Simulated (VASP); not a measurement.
# GaSi8O16 (a cell with a defect) in VASP: single point with PBE

Aim: the single point of GaSi8O16 (a cell with a defect) with PBE.

Everything below comes from runs of VASP 6.6.1. Logs are shortened: lines on timing, memory, paths and dates and some standing lists are left out, and cuts for length are marked.

### 1 The cell of the first run

The cell holds a defect, 25 atoms: a = 7.120 Å, b = 7.120 Å, c = 7.120 Å, α = 90.00°, β = 90.00°, γ = 90.00°.

### 2 Single point, PBE, collinear spin

INCAR reads:

```
SYSTEM = GaSi8O16
  PREC = Accurate
  ENCUT = 520
  EDIFF = 1E-6
  ISMEAR = -1
  SIGMA = 0.05
  LREAL = .False.
  LASPH = .True.
  NELM = 200
  ALGO = Normal
  ISIF = 2
  LWAVE = .False.
  LCHARG = .False.
  ISPIN = 2
  MAGMOM = 0 0 0 0 0 0 0 0 0 0 0 0 0 0 0 0 0 0 0 0 0 0 0 0 1
  LORBIT = 11
  GGA = PE
  NBANDS = 92
  GGA_COMPAT = .False.
```

KPOINTS reads:

```
Automatic mesh
0
Gamma
  1 1 1
  0 0 0
```

POSCAR reads:

```
GaSi8O16
1.0
    7.1200000000      0.0000000000      0.0000000000
    0.0000000000      7.1200000000      0.0000000000
    0.0000000000      0.0000000000      7.1200000000
Si O Ga
8 16 1
Direct
   -0.0296738316     -0.0244313267      0.0290352413
    0.2137847211      0.2830918312      0.2093824326
    0.5170190960      0.4813530328     -0.0274338168
    0.7074998901      0.7130755556      0.2920188433
    0.4761356204      0.0321347068      0.4835926094
    0.7906178301      0.2188683356      0.7212441307
    0.0274946708      0.5220502451      0.5228042286
    0.2780961912      0.7952482273      0.7864479703
    0.0311698383      0.1651707155      0.1426173425
    0.1428285578      0.4641781399      0.3318185386
    0.3307370042      0.3611396384      0.0295455050
    0.3529371691      0.1539392068      0.3351235683
    0.6331782322      0.5431879735      0.1580918024
    0.5376108334      0.8464707910      0.3674283004
    0.8394043793      0.8468350618      0.1587400728
    0.8423015231      0.6387887972      0.4611724919
    0.6669874117      0.1478461082      0.5409905174
    0.6660686895      0.3588839095      0.8506321842
    0.9703670307      0.3352063896      0.6421084641
    0.8573868168      0.0360510778      0.8388866847
    0.1495593232      0.6705066913      0.6458301990
    0.1595988236      0.8607547371      0.9692116020
    0.3568414606      0.9755794739      0.6706499701
    0.4588707449      0.6722238680      0.8572278702
    0.4569879735      0.4616784127      0.5430204473
```

Potentials or basis: VASP PAW PBE potentials, release 64 (Si, O, Ga_d).

Launch:

```sh
> cat potpaw_PBE.64/Si/POTCAR potpaw_PBE.64/O/POTCAR potpaw_PBE.64/Ga_d/POTCAR > POTCAR
> mpirun -np 1 vasp_gam > vasp.out
```

OUTCAR:

```text
SYSTEM = GaSi8O16
   PREC = Accurate
   ENCUT = 520
   EDIFF = 1E-6
   ISMEAR = -1
   LREAL = .False.
   LASPH = .True.
   NELM = 200
   ISIF = 2
   ISPIN = 2
   LORBIT = 11
   GGA = PE

 ion  position               nearest neighbor table
   1  0.970  0.976  0.029-  15 1.60   9 1.63  20 1.63  22 1.63   8 3.07   6 3.07   2 3.07
   2  0.214  0.283  0.209-   9 1.62  12 1.62  11 1.63  10 1.64   1 3.07   3 3.08   7 3.10
   3  0.517  0.481  0.973-  13 1.62  18 1.62  11 1.63  24 1.64   2 3.08   8 3.11   4 3.12
   4  0.707  0.713  0.292-  16 1.63  13 1.63  14 1.63  15 1.64   3 3.12   5 3.12   7 3.12
   5  0.476  0.032  0.484-  14 1.62  12 1.62  23 1.63  17 1.64   8 3.08   6 3.11   4 3.12
   6  0.791  0.219  0.721-  20 1.62  18 1.62  19 1.63  17 1.64   1 3.07   7 3.08   5 3.11
   7  0.027  0.522  0.523-  16 1.62  21 1.62  19 1.63  10 1.64   6 3.08   2 3.10   4 3.12
   8  0.278  0.795  0.786-  22 1.62  21 1.62  23 1.63  24 1.64   1 3.07   5 3.08   3 3.11
   9  0.031  0.165  0.143-   2 1.62   1 1.63
  10  0.143  0.464  0.332-   2 1.64   7 1.64
  11  0.331  0.361  0.030-   2 1.63   3 1.63
  12  0.353  0.154  0.335-   2 1.62   5 1.62
  13  0.633  0.543  0.158-   3 1.62   4 1.63
  14  0.538  0.846  0.367-   5 1.62   4 1.63
[... 8 lines left out ...]
  23  0.357  0.976  0.671-   8 1.63   5 1.63
  24  0.459  0.672  0.857-   8 1.64   3 1.64
  25  0.457  0.462  0.543-

  LATTYP: Found a simple cubic cell.
 ALAT       =     7.1200000000

  Lattice vectors:

 A1 = (   7.1200000000,   0.0000000000,   0.0000000000)
 A2 = (   0.0000000000,   7.1200000000,   0.0000000000)
 A3 = (   0.0000000000,   0.0000000000,   7.1200000000)

Analysis of symmetry for initial positions (statically):
=====================================================================
 Subroutine PRICEL returns:
 Original cell was already a primitive cell.

 Routine SETGRP: Setting up the symmetry group for a
 simple cubic supercell.

 Subroutine GETGRP returns: Found  1 space group operations
 (whereof  1 operations were pure point group operations)
 out of a pool of 48 trial point group operations.

The static configuration has the point symmetry C_1 .

Analysis of symmetry for dynamics (positions and initial velocities):
=====================================================================
 Subroutine PRICEL returns:
 Original cell was already a primitive cell.

 Routine SETGRP: Setting up the symmetry group for a
 simple cubic supercell.

 Subroutine GETGRP returns: Found  1 space group operations
 (whereof  1 operations were pure point group operations)
 out of a pool of 48 trial point group operations.

The dynamic configuration has the point symmetry C_1 .

Analysis of structural, dynamic, and magnetic symmetry:
=====================================================================
 Subroutine PRICEL returns:
 Original cell was already a primitive cell.

 Routine SETGRP: Setting up the symmetry group for a
 simple cubic supercell.

 Subroutine GETGRP returns: Found  1 space group operations
 (whereof  1 operations were pure point group operations)
 out of a pool of 48 trial point group operations.

The overall configuration has the point symmetry C_1 .

 Subroutine INISYM returns: Found  1 space group operations
 (whereof  1 operations are pure point group operations),
 and found     1 'primitive' translations

----------------------------------------------------------------------------------------

                                     Primitive cell

  volume of cell :     360.9441

  direct lattice vectors                    reciprocal lattice vectors
     7.120000000  0.000000000  0.000000000     0.140449438  0.000000000  0.000000000
     0.000000000  7.120000000  0.000000000     0.000000000  0.140449438  0.000000000
     0.000000000  0.000000000  7.120000000     0.000000000  0.000000000  0.140449438

  length of vectors
     7.120000000  7.120000000  7.120000000     0.140449438  0.140449438  0.140449438

  position of ions in fractional coordinates (direct lattice)
     0.970326168  0.975568673  0.029035241
     0.213784721  0.283091831  0.209382433
     0.517019096  0.481353033  0.972566183
     0.707499890  0.713075556  0.292018843
     0.476135620  0.032134707  0.483592609
     0.790617830  0.218868336  0.721244131
[... 81 lines left out ...]
   dimension x,y,z NGXF=   108 NGYF=  108 NGZF=  108
   ions per type =               8  16   1
   NGX,Y,Z   is equivalent  to a cutoff of  12.61, 12.61, 12.61 a.u.
   NGXF,Y,Z  is equivalent  to a cutoff of  25.22, 25.22, 25.22 a.u.
 SYSTEM =  GaSi8O16
   PREC   = accura    normal or accurate (medium, high low for compatibility)
   ISTART =      0    job   : 0-new  1-cont  2-samecut
   ICHARG =      2    charge: 1-file 2-atom 10-const
   ISPIN  =      2    spin polarized calculation?
   LNONCOLLINEAR =      F non collinear calculations
   LSORBIT =      F    spin-orbit coupling
   LASPH  =      T    aspherical Exc in radial PAW
   ENCUT  =  520.0 eV  38.22 Ry    6.18 a.u.  13.24 13.24 13.24*2*pi/ulx,y,z
   NELM   =    200;   NELMIN=  2; NELMDL= -5     # of ELM steps
   EDIFF  = 0.1E-05   stopping-criterion for ELM
   LREAL  =      F    real-space projection
   EDIFFG = 0.1E-04   stopping-criterion for IOM
   NSW    =      0    number of steps for IOM
   IBRION =     -1    ionic relax: 0-MD 1-quasi-New 2-CG
   NFREE  =      0    steps in history (QN), initial steepest desc. (CG)
   ISIF   =      2    stress and relaxation
   ISYM   =      2    0-nonsym 1-usesym 2-fastsym
   POTIM  = 0.5000    time-step for ionic-motion
   TEBEG  =    0.0;   TEEND  =   0.0 temperature during run
   PSTRESS=    0.0 pullay stress
   NELECT =     141.0000    total number of electrons
   NUPDOWN=      -1.0000    fix difference up-down
   EMIN   =  10.00;   EMAX   =-10.00  energy-range for DOS
   EFERMI =   0.00;   METHOD = LEGACY
   ISMEAR =    -1;   SIGMA  =   0.05  broadening in eV -4-tet -1-fermi 0-gaus
   EFERMI_NEDOS =   21; number of points for ismear=-14 and -15
   IALGO  =     38    algorithm
   IMIX   =      4    mixing-type and parameters
     AMIX     =   0.40;   BMIX     =  1.00
     AMIX_MAG =   1.60;   BMIX_MAG =  1.00
  volume/ion in A,a.u.               =      14.44        97.43
  Fermi-wavevector in a.u.,A,eV,Ry     =   1.196744  2.261518 19.486208  1.432196
  Thomas-Fermi vector in A             =   2.332676
   LORBIT       =     11    0 simple, 1 ext, 2 COOP (PROOUT), +10 PAW based schemes
   GGA     = PE    functional components
   LHFCALC =     F    Hartree Fock is set to
   AEXX    =    0.0000 exact exchange contribution
   IVDW    =     0    specifies the selected vdW correction
   LEPSILON=     F    determine dielectric tensor
   LRPA    =     F    only Hartree local field effects (RPA)
 spin polarized calculation
  energy-cutoff  :      520.00
  volume of cell :      360.94
 maximum number of plane-waves:      4886
 NGX is ok and might be reduce to    54
   NGX = 27   NGY = 27   NGZ = 27

 number of electron     141.0000005 magnetization       0.9992101

 Free energy of the ion-electron system (eV)
  ---------------------------------------------------
  ext. energy  EPLUGINS =         0.00000000
  ---------------------------------------------------
  free energy    TOTEN  =      -188.87966803 eV

  energy without entropy =     -188.87883475  energy(sigma->0) =     -188.87925139

 E-fermi :   5.9180     XC(G=0):  -8.6255

 val. band max:        5.5732665524   @ k =   0.0000   0.0000   0.0000
 cond. band min:       6.2894489811   @ k =   0.0000   0.0000   0.0000
 fundamental gap:      0.7161824287
 Fermi energy:         5.9180401436

 spin component 1

 k-point     1 :       0.0000    0.0000    0.0000
  band No.  band energies     occupation
      1     -19.0933      1.00000
      2     -18.2855      1.00000
      3     -18.2846      1.00000
      4     -18.1904      1.00000
      5     -18.1893      1.00000
      6     -18.1763      1.00000
[... 74 lines left out ...]
     81       9.3827      0.00000
     82       9.5312      0.00000
 Fermi energy:         5.9180401436

 spin component 2

 k-point     1 :       0.0000    0.0000    0.0000
  band No.  band energies     occupation
      1     -19.0789      1.00000
      2     -18.2750      1.00000
      3     -18.2743      1.00000
      4     -18.1726      1.00000
      5     -18.1714      1.00000
      6     -18.1698      1.00000
[... 74 lines left out ...]
     81       9.4476      0.00000
     82       9.5567      0.00000
 [bands above 82 left out]

------------------------ aborting loop because EDIFF is reached ----------------------------------------

  FORCE on cell =-STRESS in cart. coord.  units (eV):
  Direction    XX          YY          ZZ          XY          YZ          ZX
  --------------------------------------------------------------------------------------
  -------------------------------------------------------------------------------------
  Total        4.9747639      4.9713606      4.9681133     -0.7299064      0.7199751      0.7693126
  in kB       22.0822375     22.0671309     22.0527163     -3.2399462      3.1958625      3.4148641
  external PRESSURE =      22.0673616 kB  Pullay stress =       0.0000000 kB

 VOLUME and BASIS-vectors are now :
 -----------------------------------------------------------------------------
  energy-cutoff  :      520.00
  volume of cell :      360.94
      direct lattice vectors                 reciprocal lattice vectors
     7.120000000  0.000000000  0.000000000     0.140449438  0.000000000  0.000000000
     0.000000000  7.120000000  0.000000000     0.000000000  0.140449438  0.000000000
     0.000000000  0.000000000  7.120000000     0.000000000  0.000000000  0.140449438

 POSITION                                       TOTAL-FORCE (eV/Angst)
 -----------------------------------------------------------------------------------
      6.90872      6.94605      0.20673        -0.011381     -0.008647      0.006655
      1.52215      2.01561      1.49080         0.010410      0.004450     -0.015506
      3.68118      3.42723      6.92467         0.021748     -0.035205     -0.037308
      5.03740      5.07710      2.07917        -0.027135     -0.027130      0.026950
      3.39009      0.22880      3.44318        -0.034946      0.036393     -0.014727
      5.62920      1.55834      5.13526         0.015165      0.006200     -0.007256
[... 17 lines left out ...]
      3.26716      4.78623      6.10346        -0.008182      0.004651      0.013802
      3.25375      3.28715      3.86631         0.015563      0.013520     -0.009358
 -----------------------------------------------------------------------------------
    total drift:                                0.000381     -0.001085     -0.000163

  FREE ENERGIE OF THE ION-ELECTRON SYSTEM (eV)
  ---------------------------------------------------
  free  energy   TOTEN  =      -188.8796680321 eV

  energy  without entropy=     -188.8788347494  energy(sigma->0) =     -188.87925139

 total charge

# of ion       s       p       d       tot
------------------------------------------
    1        0.638   0.980   0.000   1.618
    2        0.637   0.979   0.000   1.616
    3        0.632   0.972   0.000   1.604
    4        0.626   0.958   0.000   1.585
    5        0.632   0.972   0.000   1.604
    6        0.637   0.979   0.000   1.616
[... 17 lines left out ...]
   24        1.552   3.668   0.000   5.220
   25        1.211   0.374   9.935  11.519
--------------------------------------------------
tot         31.070  67.148   9.935 108.152

 magnetization (x)

# of ion       s       p       d       tot
------------------------------------------
    1        0.000  -0.000   0.000  -0.000
    2        0.001   0.003   0.000   0.004
    3        0.001   0.007   0.000   0.008
    4        0.001   0.004   0.000   0.005
    5        0.001   0.007   0.000   0.008
    6        0.001   0.003   0.000   0.004
[... 17 lines left out ...]
   24       -0.000   0.003   0.000   0.003
   25       -0.005   0.268  -0.001   0.262
--------------------------------------------------
tot          0.026   0.397  -0.001   0.422
```

Run time: 2.1 min. Hardware: 1 thread of Intel Xeon 8481C, shared host; peak memory 0.51 GiB.

Results:

```
Free energy                                           : -188.8797 eV
Pressure                                              : 2.2 GPa
Largest force                                         : 0.056 eV/Å
Net moment                                            : 1.00 μB per cell
Site moments                                          : Si -0.00, +0.00, +0.01 (each value once); O +0.00, +0.01, +0.02 (each value once); Ga +0.26 μB
Valence electrons inside the program's atomic spheres : Si 1.62, 1.60, 1.58 (each value once); O 5.24, 5.22, 5.23, 5.25 (each value once); Ga 11.52
```

Forces in eV/Å, atoms in the order of the input:
```
Si  -0.011 -0.009  0.007
Si   0.010  0.004 -0.016
Si   0.022 -0.035 -0.037
Si  -0.027 -0.027  0.027
Si  -0.035  0.036 -0.015
Si   0.015  0.006 -0.007
Si   0.033  0.017  0.031
Si   0.012  0.010 -0.011
O    0.000 -0.002  0.002
O   -0.011 -0.004  0.000
O    0.007  0.007  0.012
O   -0.014 -0.001  0.000
O    0.012  0.032  0.025
O    0.028 -0.022 -0.009
O   -0.008 -0.012  0.010
O   -0.024  0.013 -0.025
O    0.010 -0.013 -0.001
O   -0.009 -0.014  0.004
O   -0.014  0.010 -0.008
O   -0.001  0.005  0.007
O   -0.005 -0.008  0.013
O   -0.003  0.003 -0.004
O    0.005 -0.016 -0.006
O   -0.008  0.005  0.014
Ga   0.016  0.014 -0.009
```

Caveat: the k points lie up to 0.88 Å⁻¹ apart, too coarse for converged energies, forces and pressures.
